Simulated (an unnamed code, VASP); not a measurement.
# CoNi3W8: VASP beside the unnamed code

```
W Ni Co
1.0
     6.89305    0.66925    0.06363
     0.67357    6.75587    0.49566
     0.06703    0.49717    7.61073
W Ni Co
16 6 2
Direct
  0.99388 0.02294 0.39569
  0.74367 0.75457 0.44387
  0.72429 0.81662 0.09104
  0.12898 0.62968 0.51672
  0.60105 0.15016 0.86396
  0.34554 0.59053 0.84977
  0.88256 0.41383 0.26299
  0.98339 0.52914 0.88617
  0.51475 0.48140 0.56191
  0.37699 0.94052 0.28068
  0.10071 0.69780 0.15398
  0.88455 0.32704 0.63615
  0.97637 0.12791 0.02724
  0.97946 0.91733 0.76233
  0.24593 0.23014 0.72156
  0.47561 0.54923 0.21296
  0.33520 0.92023 0.95708
  0.60917 0.09039 0.54278
  0.27562 0.29432 0.38003
  0.28971 0.27633 0.06320
  0.33336 0.89014 0.60802
  0.64309 0.76847 0.76827
  0.63453 0.17153 0.21460
  0.68118 0.43837 0.96297
```

Alike in both runs: task single point; functional PBE; k mesh 3 × 3 × 4; occupations gaussian, width 0.1 eV; no spin polarisation.

|  | VASP | unnamed code |
| --- | --- | --- |
| version | VASP 6.6.1 | unnamed code |
| potentials or method | VASP PAW PBE potentials, release 64 (W_sv, Ni, Co) | scalar-relativistic, plane waves, PAW |
| plane-wave cutoff (eV) | 520 | 420 |
| valence electrons in the cell | 302 | 366 |

|  | VASP | unnamed code | unnamed code less VASP |
| --- | --- | --- | --- |
| gap on the k mesh at the Fermi level (eV) | none | none | - |
| rms of the force components (eV/Å) | 0.107 | 0.106 | -0.0016 |

Atom by atom the forces differ by 0.010 eV/Å (rms over components). A gap of «none» marks a metal or a gap that the smearing closes. VASP's potentials hold 302 valence electrons a cell and the unnamed code's 366, so a difference there can come from the potentials and not from the codes.

Neither program's run includes spin-orbit coupling.

Time and hardware:

|  | VASP | unnamed code |
| --- | --- | --- |
| wall time | not given | 127 s |
| run on | 1 core | 2 threads |
| processor | virtual AMD Turin | Arm Neoverse V2 |
| launch command | `mpirun -np 1 vasp_std > vasp.out` | `dft run input.yaml --threads 2 --pin off --max-ram 5120MiB --backend cpu --events-out ev --progress --plain --runs-dir out` |

Each time is that of a single run on a host shared with other jobs, which can slow it. A time includes anything else that the run computed. The unnamed code was a development build. These times show the scale of the cost.
